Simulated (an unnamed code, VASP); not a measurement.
Rh: VASP beside the unnamed code

```
Rh
1.0
     5.36480    0.00000    0.00000
    -2.68240    4.64605    0.00000
     0.00000    0.00000   22.38034
Rh
12
Direct
  0.33333 0.16667 0.35746
  0.33333 0.66667 0.35746
  0.83333 0.16667 0.35746
  0.83333 0.66667 0.35746
  0.66634 0.33366 0.45384
  0.66666 0.83297 0.45388
  0.16707 0.33351 0.45389
  0.16678 0.83322 0.45335
  0.00071 0.50048 0.54921
  0.00088 0.99930 0.54937
  0.50151 0.49834 0.55170
  0.49960 0.99942 0.54919
```

Alike in both runs: task single point; functional PBE; dispersion D3(BJ); k mesh 4 × 4 × 1; occupations gaussian, width 0.1 eV; no spin polarisation.

|  | VASP | unnamed code |
| --- | --- | --- |
| version | VASP 6.6.1 | unnamed code |
| potentials or method | VASP PAW PBE potentials, release 64 (Rh_pv) | scalar-relativistic, plane waves, PAW |
| plane-wave cutoff (eV) | 520 | 420 |
| valence electrons in the cell | 180 | 204 |

```tsv
	VASP	unnamed code	unnamed code less VASP
gap on the k mesh at the Fermi level (eV)	none	none	-
rms of the force components (eV/Å)	0.071	0.071	+0.0001
```

Atom by atom the forces differ by 0.002 eV/Å (rms over components). A gap of «none» marks a metal or a gap that the smearing closes. VASP's potentials hold 180 valence electrons a cell and the unnamed code's 204, so a difference there can come from the potentials and not from the codes.

How long it took:

- unnamed code: 13 s of wall time on 4 threads of an Intel Xeon Platinum 8259CL (Skylake/Cascade Lake), started by `dft run input.yaml --threads 4 --pin off --max-ram 12288MiB --backend cpu --events-out ev --progress --plain --runs-dir out`.

Each run was timed once on a shared host, so it is rough. A run may also have computed things that aren't shown. The unnamed code was a development build.
